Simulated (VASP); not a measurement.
# GaW31S63 (a cell with a defect) in VASP: single point with PBE

Aim: the single point of GaW31S63 (a cell with a defect) with PBE.

Program: VASP 6.6.1. These are calculated values, not measurements. Logs are shortened: lines on timing, memory, paths and dates and some standing lists are left out, and cuts for length are marked.

## (1) The cell of the first run

The cell holds a defect, 95 atoms: a = 12.508 Å, b = 12.508 Å, c = 12.165 Å, α = 90.00°, β = 90.00°, γ = 120.00°.

## (2) Single point, PBE

Contents of INCAR:

```
  ALGO = Normal
  EDIFF = 1E-6
  ENCUT = 400
  GGA = PE
  GGA_COMPAT = False
  ISIF = 2
  ISMEAR = -1
  LASPH = True
  LCHARG = False
  LREAL = Auto
  LWAVE = False
  NBANDS = 466
  NELECT = 824.0
  NELM = 120
  PREC = Accurate
  SIGMA = 0.01
```

Contents of KPOINTS:

```
k-points
0
Gamma
  1 1 1
```

Contents of POSCAR:

```
GaW31S63
1.0
   12.5083326200     -0.0000001100      0.0000000000
   -6.2541662100     10.8325338600      0.0000000000
    0.0000000000      0.0000000000     12.1647637100
W S Ga
31 63 1
Direct
    0.0827074998      0.1655317244      0.2493190227
    0.1676332562      0.0852722023      0.7512257712
    0.0828922187      0.4157336656      0.2492568760
    0.1598194378      0.3282305935      0.7528091148
    0.0827833439      0.6655401314      0.2491345555
    0.1605196825      0.5815872906      0.7487536312
    0.0827194721      0.9154855306      0.2492390376
    0.1661706560      0.8340165039      0.7498345399
    0.3327757993      0.1655298806      0.2493195160
    0.4154662076      0.0829312013      0.7516439462
    0.3327902003      0.4156299066      0.2492623837
    0.4183648954      0.3281948704      0.7528013053
    0.3325459541      0.6655524118      0.2492751255
    0.3327429117      0.9156064652      0.2491805901
    0.4134572252      0.8370397141      0.7492402826
    0.5825599499      0.1654865876      0.2491840427
    0.6659195260      0.0818617403      0.7504088215
    0.5827939716      0.4157305320      0.2492575337
    0.6661184769      0.3322087076      0.7506335690
    0.5829588834      0.6655532452      0.2492753721
    0.6710105065      0.5815693867      0.7487463971
    0.5826300490      0.9153056148      0.2491603678
    0.6735349240      0.8370317777      0.7492323088
    0.8328854365      0.1654888981      0.2491836317
    0.9174522062      0.0829482845      0.7516478099
    0.8327649249      0.4155739691      0.2491851936
    0.9160639517      0.3322261575      0.7506362818
    0.8327096335      0.6655400467      0.2491345555
    0.9165927986      0.5832437897      0.7501505346
    0.8328180806      0.9156100705      0.2491802613
    0.9178058104      0.8340105111      0.7498332247
    0.0841217327      0.1691481451      0.6206352363
    0.1661885740      0.0824239305      0.1198245223
    0.0838621089      0.1660231145      0.8827323124
    0.1661125225      0.0822726271      0.3789863996
    0.0826743066      0.4149385607      0.6211717860
    0.1661767252      0.3322759074      0.1196379999
    0.0842208565      0.4168567639      0.8810615032
    0.1662545647      0.3323482820      0.3790641652
    0.0810123437      0.6670549201      0.6196246947
    0.1661327953      0.5822749414      0.1195190498
    0.0816175475      0.6666420897      0.8795287977
    0.1659833185      0.5823218371      0.3789583678
    0.0843990954      0.9188305468      0.6205975044
    0.1661783830      0.8322539431      0.1196042960
    0.0835963731      0.9172292593      0.8796156058
    0.1661187194      0.8321491661      0.3788018502
    0.3350027643      0.1691295001      0.6206183022
    0.4159704757      0.0822694909      0.1195767575
    0.3321414547      0.1660083467      0.8827416838
    0.4160295613      0.0822415196      0.3789087162
    0.4160500900      0.3322736944      0.1196394796
    0.3465227117      0.4430440837      0.6715352797
    0.4160443053      0.3323460690      0.3790632609
    0.3253142076      0.6703703058      0.6155840079
    0.4160622092      0.5821737672      0.1196116945
    0.3259568651      0.6643105970      0.8806470274
    0.4160189722      0.5820874532      0.3789738223
    0.3321893873      0.9192773515      0.6193839995
    0.4159152870      0.8321575692      0.1195023623
    0.3315589454      0.9171562411      0.8809220019
    0.4159385492      0.8322595768      0.3788450898
    0.5828769000      0.1657396217      0.6210325313
    0.6659783622      0.0819989196      0.1197144503
    0.5832847195      0.1654211367      0.8799430269
    0.6659784389      0.0819982734      0.3786545394
    0.5822154845      0.4149190875      0.6211654562
    0.6659949463      0.3322484951      0.1197085315
    0.5825799466      0.4168403369      0.8810579684
    0.6660143893      0.3322916983      0.3787542537
    0.5950147084      0.6703656004      0.6155766095
    0.6660927989      0.5822725463      0.1195200363
    0.5882915746      0.6642894597      0.8806340390
    0.6662899314      0.5823206421      0.3789573813
    0.5829220502      0.9158760261      0.6208191281
    0.6661953291      0.8321575718      0.1195017869
    0.5823045871      0.9146355038      0.8779953524
    0.6662746712      0.8322601332      0.3788450898
    0.8328530478      0.1657519021      0.6210380391
    0.9162555781      0.0822718038      0.1195741269
    0.8321178526      0.1654301860      0.8799417938
    0.9161688071      0.0822439249      0.3789103603
    0.8323720161      0.4147801567      0.6208763425
    0.9162103801      0.3322507132      0.1197077095
    0.8328754453      0.4157988472      0.8801316865
    0.9162348721      0.3322941010      0.3787548291
    0.8359910046      0.6670485581      0.6196198446
    0.9160182196      0.5820831194      0.1196726903
    0.8349614391      0.6666342506      0.8795295375
    0.9160459601      0.5821386005      0.3787047665
    0.8370664583      0.9192932347      0.6193912335
    0.9160287174      0.8322549661      0.1196051181
    0.8355616273      0.9171564308      0.8809136170
    0.9159832044      0.8321501892      0.3788006993
    0.4444362931      0.6389371257      0.7493458334
```

Potentials or basis: VASP PAW PBE potentials, release 64 (W_sv, S, Ga_d).

Launch:

```sh
cat potpaw_PBE.64/W_sv/POTCAR potpaw_PBE.64/S/POTCAR potpaw_PBE.64/Ga_d/POTCAR > POTCAR
mpirun -np 1 vasp_gam > vasp.out
```

OUTCAR:

```text
EDIFF = 1E-6
   ENCUT = 400
   GGA = PE
   ISIF = 2
   ISMEAR = -1
   LASPH = True
   LREAL = Auto
   NELECT = 824.0
   NELM = 120
   PREC = Accurate

 ion  position               nearest neighbor table
   1  0.083  0.166  0.249-  33 2.40  82 2.40  80 2.40  35 2.40  37 2.40  39 2.40  24 3.12  30 3.13
                             7 3.13   9 3.13  11 3.13   3 3.13
   2  0.168  0.085  0.751-  50 2.39  34 2.39  46 2.40  44 2.40  48 2.41  32 2.41  12 3.09   4 3.09
                            10 3.11  25 3.11   8 3.13  31 3.13
   3  0.083  0.416  0.249-  86 2.40  84 2.40  41 2.40  43 2.40  37 2.40  39 2.40  13 3.12   5 3.13
                            11 3.13  26 3.13   1 3.13  24 3.13
   4  0.160  0.328  0.753-  53 2.27  32 2.36  34 2.36  38 2.37  36 2.39  25 3.05  27 3.07   2 3.09
                             6 3.17  12 3.23
   5  0.083  0.666  0.249-  88 2.40  41 2.40  43 2.40  45 2.40  47 2.40  90 2.40  13 3.12   3 3.13
                             7 3.13  26 3.13  14 3.13  28 3.13
   6  0.161  0.582  0.749-  40 2.38  36 2.38  42 2.38  38 2.40  57 2.41  55 2.41  29 3.06  27 3.09
                             8 3.12   4 3.17  15 3.18
   7  0.083  0.915  0.249-  94 2.40  47 2.40  92 2.40  45 2.40  33 2.40  35 2.40  14 3.13  30 3.13
                             5 3.13  28 3.13   9 3.13   1 3.13
   8  0.166  0.834  0.750-  46 2.39  44 2.39  61 2.40  59 2.40  42 2.40  40 2.40  15 3.07  31 3.11
                            10 3.12   6 3.12  29 3.13   2 3.13
   9  0.333  0.166  0.249-  33 2.40  51 2.40  49 2.40  35 2.40  52 2.40  54 2.40  16 3.12  14 3.13
                             7 3.13   1 3.13  11 3.13  18 3.13
  10  0.415  0.083  0.752-  61 2.39  59 2.39  65 2.40  50 2.41  48 2.41  63 2.41  12 3.05  15 3.06
                             2 3.11   8 3.12  19 3.13  17 3.14
  11  0.333  0.416  0.249-  58 2.40  56 2.40  37 2.40  52 2.40  39 2.40  54 2.40   3 3.13  18 3.13
                            13 3.13  20 3.13   1 3.13   9 3.13
  12  0.418  0.328  0.753-  53 2.27  48 2.36  50 2.36  69 2.37  67 2.39  10 3.05  19 3.07   2 3.09
                            21 3.17   4 3.23
  13  0.333  0.666  0.249-  41 2.40  43 2.40  62 2.40  60 2.40  56 2.40  58 2.40   3 3.12   5 3.12
                            22 3.13  14 3.13  11 3.13  20 3.13
  14  0.333  0.916  0.249-  45 2.40  62 2.40  47 2.40  49 2.40  60 2.40  51 2.40  16 3.13   9 3.13
                            13 3.13   7 3.13   5 3.13  22 3.13
  15  0.413  0.837  0.749-  59 2.37  61 2.38  77 2.41  75 2.41  55 2.43  57 2.46  95 2.69  10 3.06
                             8 3.07  17 3.11   6 3.18  23 3.25
  16  0.583  0.165  0.249-  49 2.40  68 2.40  51 2.40  70 2.40  64 2.40  66 2.40   9 3.12  14 3.13
                            18 3.13  26 3.13  22 3.13  24 3.13
  17  0.666  0.082  0.750-  77 2.39  75 2.39  65 2.39  81 2.39  63 2.40  79 2.40  23 3.11  15 3.11
                            19 3.13  27 3.13  10 3.14  25 3.14
  18  0.583  0.416  0.249-  70 2.40  68 2.40  72 2.40  74 2.40  52 2.40  54 2.40  20 3.12  28 3.13
                            11 3.13  26 3.13   9 3.13  16 3.13
  19  0.666  0.332  0.751-  83 2.39  63 2.40  67 2.40  65 2.40  85 2.40  69 2.42  12 3.07  21 3.09
                            27 3.13  10 3.13  17 3.13  29 3.14
  20  0.583  0.666  0.249-  72 2.40  74 2.40  78 2.40  76 2.40  56 2.40  58 2.40  18 3.12  28 3.12
                            22 3.13  30 3.13  11 3.13  13 3.13
  21  0.671  0.582  0.749-  87 2.38  67 2.38  89 2.38  69 2.40  73 2.41  71 2.41  29 3.06  19 3.09
[... 82 lines left out ...]
  93  0.836  0.917  0.881-  23 2.38  25 2.39  31 2.40
  94  0.916  0.832  0.379-  30 2.40  28 2.40   7 2.40
  95  0.444  0.639  0.749-  73 2.31  57 2.31  53 2.32  55 2.37  71 2.37  15 2.69  23 2.69

  LATTYP: Found a hexagonal cell.
 ALAT       =    12.5083326200
 C/A-ratio  =     0.9725327971

  Lattice vectors:

 A1 = (  12.5083326200,  -0.0000001100,   0.0000000000)
 A2 = (  -6.2541662100,  10.8325338600,   0.0000000000)
 A3 = (   0.0000000000,   0.0000000000,  12.1647637100)

Analysis of symmetry for initial positions (statically):
[... 274 lines left out ...]
   NGX,Y,Z   is equivalent  to a cutoff of  11.16, 11.16, 10.93 a.u.
   NGXF,Y,Z  is equivalent  to a cutoff of  22.33, 22.33, 21.87 a.u.
 SYSTEM =  unknown system
   PREC   = accura    normal or accurate (medium, high low for compatibility)
   ISTART =      0    job   : 0-new  1-cont  2-samecut
   ICHARG =      2    charge: 1-file 2-atom 10-const
   ISPIN  =      1    spin polarized calculation?
   LNONCOLLINEAR =      F non collinear calculations
   LSORBIT =      F    spin-orbit coupling
   LASPH  =      T    aspherical Exc in radial PAW
   ENCUT  =  400.0 eV  29.40 Ry    5.42 a.u.  20.40 20.40 19.84*2*pi/ulx,y,z
   NELM   =    120;   NELMIN=  2; NELMDL= -5     # of ELM steps
   EDIFF  = 0.1E-05   stopping-criterion for ELM
   LREAL  =      T    real-space projection
   EDIFFG = 0.1E-04   stopping-criterion for IOM
   NSW    =      0    number of steps for IOM
[... 5 lines left out ...]
   TEBEG  =    0.0;   TEEND  =   0.0 temperature during run
   PSTRESS=    0.0 pullay stress
   NELECT =     824.0000    total number of electrons
   NUPDOWN=      -1.0000    fix difference up-down
   EMIN   =  10.00;   EMAX   =-10.00  energy-range for DOS
   EFERMI =   0.00;   METHOD = LEGACY
   ISMEAR =    -1;   SIGMA  =   0.01  broadening in eV -4-tet -1-fermi 0-gaus
   EFERMI_NEDOS =   21; number of points for ismear=-14 and -15
   IALGO  =     38    algorithm
   IMIX   =      4    mixing-type and parameters
     AMIX     =   0.40;   BMIX     =  1.00
     AMIX_MAG =   1.60;   BMIX_MAG =  1.00
  volume/ion in A,a.u.               =      17.35       117.09
  Fermi-wavevector in a.u.,A,eV,Ry     =   1.299290  2.455303 22.968746  1.688155
  Thomas-Fermi vector in A             =   2.430564
   LORBIT       =      0    0 simple, 1 ext, 2 COOP (PROOUT), +10 PAW based schemes
   GGA     = PE    functional components
   LHFCALC =     F    Hartree Fock is set to
   AEXX    =    0.0000 exact exchange contribution
   IVDW    =     0    specifies the selected vdW correction
   LEPSILON=     F    determine dielectric tensor
   LRPA    =     F    only Hartree local field effects (RPA)
 non-spin polarized calculation
  energy-cutoff  :      400.00
  volume of cell :     1648.29
 maximum number of plane-waves:     15029
 NGX is ok and might be reduce to    84
   NGX = 41   NGY = 41   NGZ = 39

 number of electron     824.0000034 magnetization

 Free energy of the ion-electron system (eV)
  ---------------------------------------------------
  ext. energy  EPLUGINS =         0.00000000
  ---------------------------------------------------
  free energy    TOTEN  =      -741.95300972 eV

  energy without entropy =     -741.95295821  energy(sigma->0) =     -741.95298397

 E-fermi :   7.5868     XC(G=0): -11.0551

 val. band max:        7.4972790000   @ k =   0.0000   0.0000   0.0000
 cond. band min:       7.6763301449   @ k =   0.0000   0.0000   0.0000
 fundamental gap:      0.1790511449
 Fermi energy:         7.5868045730

 k-point     1 :       0.0000    0.0000    0.0000
  band No.  band energies     occupation
      1     -66.9226      2.00000
      2     -66.9186      2.00000
      3     -66.9156      2.00000
      4     -66.9125      2.00000
      5     -66.9115      2.00000
      6     -66.9028      2.00000
[... 416 lines left out ...]
    423       9.1717      0.00000
    424       9.2028      0.00000
 [bands above 424 left out]

------------------------ aborting loop because EDIFF is reached ----------------------------------------

  FORCE on cell =-STRESS in cart. coord.  units (eV):
  Direction    XX          YY          ZZ          XY          YZ          ZX
  --------------------------------------------------------------------------------------
  -------------------------------------------------------------------------------------
  Total       75.6792756     72.3065206     32.9613255     -0.0101076     -0.3665180      0.0041186
  in kB       73.5621471     70.2837450     32.0392320     -0.0098249     -0.3562647      0.0040033
  external PRESSURE =      58.6283747 kB  Pullay stress =       0.0000000 kB

 VOLUME and BASIS-vectors are now :
 -----------------------------------------------------------------------------
  energy-cutoff  :      400.00
  volume of cell :     1648.29
      direct lattice vectors                 reciprocal lattice vectors
    12.508332620 -0.000000110  0.000000000     0.079946707  0.046157252  0.000000000
    -6.254166210 10.832533860  0.000000000     0.000000001  0.092314505  0.000000000
     0.000000000  0.000000000 12.164763710     0.000000000  0.000000000  0.082204638

 POSITION                                       TOTAL-FORCE (eV/Angst)
 -----------------------------------------------------------------------------------
     -0.00073      1.79313      3.03291        -0.000857      0.000172      0.004357
      1.56351      0.92371      9.13848        -0.001559      0.010833      0.031019
     -1.56322      4.50345      3.03215         0.000242      0.000983      0.003604
     -0.05373      3.55557      9.15775         0.076794      0.057783     -0.003657
     -3.12692      7.20949      3.03066         0.000966      0.001164      0.002251
     -1.62951      6.30006      9.10841         0.002808     -0.003641     -0.003244
[... 87 lines left out ...]
      6.25302      9.01430      4.60802        -0.000185      0.000539      0.004148
      1.56314      6.92131      9.11562         0.000655     -0.219492     -0.005694
 -----------------------------------------------------------------------------------
    total drift:                               -0.004176     -0.051805     -0.031345

  FREE ENERGIE OF THE ION-ELECTRON SYSTEM (eV)
  ---------------------------------------------------
  free  energy   TOTEN  =      -741.9530097234 eV

  energy  without entropy=     -741.9529582129  energy(sigma->0) =     -741.95298397
```

It took 40 min on 1 thread of AMD EPYC 7R43 (Zen 3), shared host; peak memory 1.2 GiB.

What came out:

- Free energy: -741.9530 eV
- Largest force: 0.802 eV/Å

Forces on the atoms (eV/Å):
```
W   -0.001  0.000  0.004
W   -0.002  0.011  0.031
W    0.000  0.001  0.004
W    0.077  0.058 -0.004
W    0.001  0.001  0.002
W    0.003 -0.004 -0.003
W    0.000  0.001  0.002
W   -0.005  0.006  0.012
W    0.001  0.000  0.004
W   -0.010  0.024  0.029
W    0.000  0.000  0.003
W   -0.077  0.060 -0.003
W   -0.002  0.001  0.002
W    0.001  0.000  0.003
W    0.018 -0.018  0.012
W   -0.002 -0.001  0.004
W    0.000 -0.017  0.019
W   -0.001  0.001  0.004
W   -0.006  0.002  0.018
W    0.002  0.000  0.002
W   -0.002 -0.003 -0.003
W    0.000 -0.003  0.003
W   -0.015 -0.016  0.013
W    0.002 -0.001  0.003
W    0.009  0.023  0.029
W    0.000  0.002  0.004
W    0.006  0.000  0.018
W   -0.001  0.001  0.003
W    0.001  0.006  0.012
W   -0.001  0.000  0.003
W    0.004  0.007  0.012
S    0.005  0.023  0.036
S    0.000  0.002  0.005
S    0.015  0.030  0.014
S    0.000  0.000  0.006
S   -0.002 -0.001  0.020
S    0.000 -0.001  0.005
S    0.043  0.006  0.019
S    0.000  0.001  0.006
S    0.003  0.012  0.006
S    0.001  0.001  0.004
S    0.013  0.004  0.006
S   -0.001  0.003  0.004
S    0.000  0.013  0.013
S    0.000  0.001  0.003
S    0.000 -0.001  0.020
S    0.000  0.001  0.004
S   -0.005  0.022  0.037
S   -0.001  0.001  0.004
S   -0.015  0.029  0.013
S    0.001  0.000  0.006
S    0.000  0.000  0.005
S   -0.001 -0.141 -0.789
S    0.000  0.001  0.006
S    0.007  0.030 -0.005
S    0.000  0.000  0.006
S    0.040 -0.033 -0.016
S    0.000  0.000  0.003
S    0.007  0.014  0.027
S   -0.001  0.000  0.003
S    0.010 -0.002  0.010
S   -0.001  0.001  0.004
S    0.000  0.007  0.024
S    0.000 -0.001  0.005
S    0.000  0.003  0.020
S    0.000 -0.001  0.003
S    0.003 -0.001  0.020
S   -0.001  0.001  0.005
S   -0.042  0.006  0.018
S    0.000  0.001  0.004
S   -0.008  0.030 -0.004
S   -0.001  0.001  0.004
S   -0.040 -0.033 -0.016
S    0.001  0.003  0.004
S    0.000 -0.003  0.011
S    0.001  0.000  0.003
S    0.000 -0.016  0.011
S    0.001  0.001  0.004
S   -0.001  0.007  0.024
S    0.001  0.001  0.004
S   -0.001  0.003  0.020
S   -0.001  0.000  0.006
S    0.000  0.003  0.023
S    0.001  0.001  0.005
S    0.000  0.017  0.013
S    0.000  0.001  0.004
S   -0.003  0.012  0.006
S    0.000  0.000  0.004
S   -0.012  0.004  0.006
S    0.000  0.002  0.004
S   -0.008  0.013  0.027
S    0.000  0.001  0.003
S   -0.010 -0.002  0.010
S    0.000  0.001  0.004
Ga   0.001 -0.219 -0.006
```

Caveat: the k points lie up to 0.58 Å⁻¹ apart; the cell carries a net charge on a neutralising background, which shifts energy and pressure; the cell is charged against a uniform background, so pressure and absolute levels hang on convention; spin-orbit coupling is left out, which moves the levels of the heavy elements.
